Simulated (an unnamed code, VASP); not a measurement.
One calculation of InSb, two programs

File INCAR:

```
SYSTEM = InSb
PREC     = Accurate       ! precision mode
ENCUT    = 600            ! plane-wave cutoff, eV
EDIFF    = 1E-7           ! SCF threshold, eV
ISMEAR   = 0              ! smearing method
SIGMA    = 0.1            ! smearing width, eV
LREAL    = .FALSE.        ! projectors in reciprocal space
LASPH    = .TRUE.         ! aspherical terms in the spheres
NELM     = 60             ! most SCF steps
ALGO     = Normal         ! electronic algorithm
ISIF     = 3              ! what is computed and relaxed
LWAVE    = .FALSE.        ! write WAVECAR
LCHARG   = .FALSE.        ! write CHGCAR
GGA      = PE             ! functional
IBRION   = 2              ! ionic algorithm
NSW      = 90             ! ionic steps
EDIFFG   = -0.04          ! ionic threshold
```

Contents of KPOINTS:

```
regular mesh
0
G
  4 4 6
  0 0 0
```

The input POSCAR:

```
InSb
1.0
    5.3569998700      0.0000000000      0.0000000000
    0.0000000000      5.7119998900      0.0000000000
    0.0000000000      0.0000000000      3.0629999600
In Sb
2 2
Direct
    0.0000000000      0.0000000000      0.0000000000
    0.5000000000      0.5000000000      0.0000000000
    0.5000000000      0.0000000000      0.8349999800
    0.0000000000      0.5000000000      0.1650000200
```

Input for the unnamed code:

```yaml
crystal:
  lattice:
    - [5.35699987, 0.0, 0.0]
    - [0.0, 5.71199989, 0.0]
    - [0.0, 0.0, 3.06299996]
  atoms:
    - { symbol: In, position: [0.0, 0.0, 0.0] }
    - { symbol: In, position: [0.5, 0.5, 0.0] }
    - { symbol: Sb, position: [0.5, 0.0, 0.83499998] }
    - { symbol: Sb, position: [0.0, 0.5, 0.16500002] }
basis:
  ecutwfc: 420
kpoints:
  mp_grid: { grid: [4, 4, 6] }
hamiltonian:
  xc: pbe
scf:
  occupations: { method: gaussian, width: 0.1 }
  lower_state_search: "off"
output:
  forces: true
  stress: true
  eigenvalues: true
relax:
  adjacent_minimum: "off"
  f_tol: 0.04
  max_steps: 70
  cell: { stress_tol: 0.4 }
```

Alike in both runs: task relaxation of cell and atoms; functional PBE; k mesh 4 × 4 × 6; occupations gaussian, width 0.1 eV; no spin polarisation.

```csv
,VASP,unnamed code
version,VASP 6.6.1,unnamed code
potentials or method,"VASP PAW PBE potentials, release 64 (In_d, Sb), cutoff 600 eV","scalar-relativistic, plane waves, PAW"
valence electrons in the cell,36,56
```

```tsv
	VASP	unnamed code	unnamed code less VASP
gap on the k mesh at the Fermi level, each at its own relaxed structure (eV)	none	none	-
relaxed volume (Å³/atom)	28.69	28.71	+0.021
relaxed cell length with the largest relative difference (Å)	6.152	6.173	+0.0212
```

A gap of «none» marks a metal or a gap that the smearing closes. VASP's potentials hold 36 valence electrons a cell and the unnamed code's 56, so a difference there can come from the potentials and not from the codes.

Neither program's run includes spin-orbit coupling. Noted on VASP's run: the volume moved by over 15 %.

Time and hardware:

|  | unnamed code | VASP |
| --- | --- | --- |
| wall time | 31 s | not given |
| run on | 1 thread | 1 core |
| processor | Intel Xeon 6975P-C (Granite Rapids) | Intel Xeon 6975P-C |
| launch command | `dft run input.yaml --threads 1 --pin off --max-ram 2560MiB --backend cpu --events-out ev --progress --plain --runs-dir out` | `mpirun -np 1 vasp_std > vasp.out` |

Each time is that of a single run on a host shared with other jobs, which can slow it. The unnamed code's time covers its whole relaxation, of 8 steps. The unnamed code was a development build. These times show the scale of the cost.
